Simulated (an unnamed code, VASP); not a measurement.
## Two plane-wave programs on Ti

The input POSCAR:

```
Ti
1.0
    0.0000000000      2.0300000000      1.7255000000
    2.0300000000      0.0000000000      1.7255000000
    2.0300000000      2.0300000000      0.0000000000
Ti
1
Direct
    0.0000000000      0.0000000000      0.0000000000
```

Contents of INCAR.step1:

```
SYSTEM = Ti
  ALGO = Normal
  EDIFF = 1E-4
  ENCUT = 520
  GGA = PE
  ISMEAR = 0
  LASPH = .True.
  LCHARG = .False.
  LREAL = .False.
  LWAVE = .True.
  NBANDS = 12
  NELM = 100
  PREC = Accurate
  SIGMA = 0.15
```

File INCAR.step2:

```
SYSTEM = Ti
  ALGO = Normal
  EDIFF = 1E-7
  ENCUT = 520
  ISIF = 2
  ISMEAR = 0
  ISTART = 1
  LASPH = .True.
  LCHARG = .False.
  LMIXTAU = .True.
  LREAL = .False.
  LWAVE = .False.
  METAGGA = R2SCAN
  NBANDS = 12
  NELM = 100
  PREC = Accurate
  SIGMA = 0.15
```

Contents of KPOINTS:

```
k-points
0
Gamma
  20 20 20
  0 0 0
```

Input for the unnamed code:

```yaml
crystal:
  lattice:
    - [0.0, 2.03, 1.7255]
    - [2.03, 0.0, 1.7255]
    - [2.03, 2.03, 0.0]
  atoms:
    - { symbol: Ti, position: [0.0, 0.0, 0.0] }
basis:
  ecutwfc: 500
kpoints:
  mp_grid: { grid: [20, 20, 20] }
hamiltonian:
  xc: r2scan
scf:
  occupations: { method: gaussian, width: 0.15 }
output:
  forces: true
  stress: true
  eigenvalues: true
```

Change from the starting cell: strain -0.1500 x Voigt [0, 0, 1, 0, 0, 0], atoms carried along.

Alike in both runs: task single point; functional r2SCAN; k mesh 20 × 20 × 20; occupations gaussian, width 0.15 eV; no spin polarisation.

```csv
,VASP,unnamed code
version,VASP 6.6.1,unnamed code
potentials or method,"VASP PAW PBE potentials, release 64 (Ti_sv)","scalar-relativistic, plane waves, PAW"
plane-wave cutoff (eV),520,500
valence electrons in the cell,12,12
```

The unnamed code gave:

- gap on the k mesh at the Fermi level (eV): none
- pressure (GPa): 29.9
- traceless stress, the component that is largest in VASP (GPa): 2.05

Problem. Estimate VASP's values.

Solution. gap on the k mesh at the Fermi level (eV): none; pressure (GPa): 30.6; traceless stress, the component that is largest in VASP (GPa): 2.11.

VASP's potentials were made for PBE, not for r2SCAN. A gap of «none» marks a metal or a gap that the smearing closes. Both programs put the cell under a high pressure, so it lies far from rest at this level. The functional is the same, so the differences come from potentials, cutoffs and numerics.

Cost of the runs:

- unnamed code: 23 s of wall time on 1 thread of an Intel Xeon at 2.5 GHz (Skylake/Cascade Lake), started by `dft run input.yaml --threads 1 --pin off --max-ram 2560MiB --backend cpu --events-out ev --progress --plain --runs-dir out`.

Each time is that of a single run on a host shared with other jobs, which can slow it. A time includes anything else that the run computed. The unnamed code was a development build.
